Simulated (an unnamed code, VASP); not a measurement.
**One calculation of CsSnI3, two programs**

```
CELL_PARAMETERS angstrom
6.57968 0.00000 0.00000
0.00000 6.57968 0.00000
0.00000 0.00000 6.24140
ATOMIC_POSITIONS crystal
Cs 0.00000 0.00000 0.00000
Sn 0.50000 0.50000 0.50000
I 0.00000 0.50000 0.50000
I 0.50000 0.00000 0.50000
I 0.50000 0.50000 0.00000
```

Change from the starting cell: biaxial_xy strain +5.4%.

Alike in both runs: task single point; functional HSE06; k mesh 2 × 2 × 2; no spin polarisation.

|  | VASP | unnamed code |
| --- | --- | --- |
| version | VASP 6.6.1 | unnamed code |
| potentials or method | VASP PAW PBE potentials, release 64 (Cs_sv, Sn_d, I) | plane waves, PAW |
| plane-wave cutoff (eV) | 520 | 420 |
| occupations | gaussian, width 0.01 eV | fixed |
| valence electrons in the cell | 44 | 74 |

The unnamed code gave:

- gap on the k mesh at the Fermi level (eV): 1.14
- pressure (GPa): -0.3
- traceless stress, the component that is largest in VASP (GPa): 1.03

Which values does VASP return?

gap on the k mesh at the Fermi level (eV): 1.15; pressure (GPa): -0.3; traceless stress, the component that is largest in VASP (GPa): 1.03.

VASP's potentials hold 44 valence electrons a cell and the unnamed code's 74, so a difference there can come from the potentials and not from the codes. The unnamed code's warnings: stress exchange threshold loose, stress scf threshold loose.

The k mesh is coarse, so the values compare programs but aren't converged. Spin-orbit coupling is off throughout.

How long it took:

- unnamed code: 43 s of wall time on 4 threads of an Arm Neoverse V1, started by `dft run input.yaml --threads 4 --pin off --max-ram 4608MiB --backend cpu --events-out ev --progress --plain --runs-dir out`.

Each run was timed once on a host shared with other jobs, which can slow it. A time includes anything else that the run computed. The unnamed code was a development build.
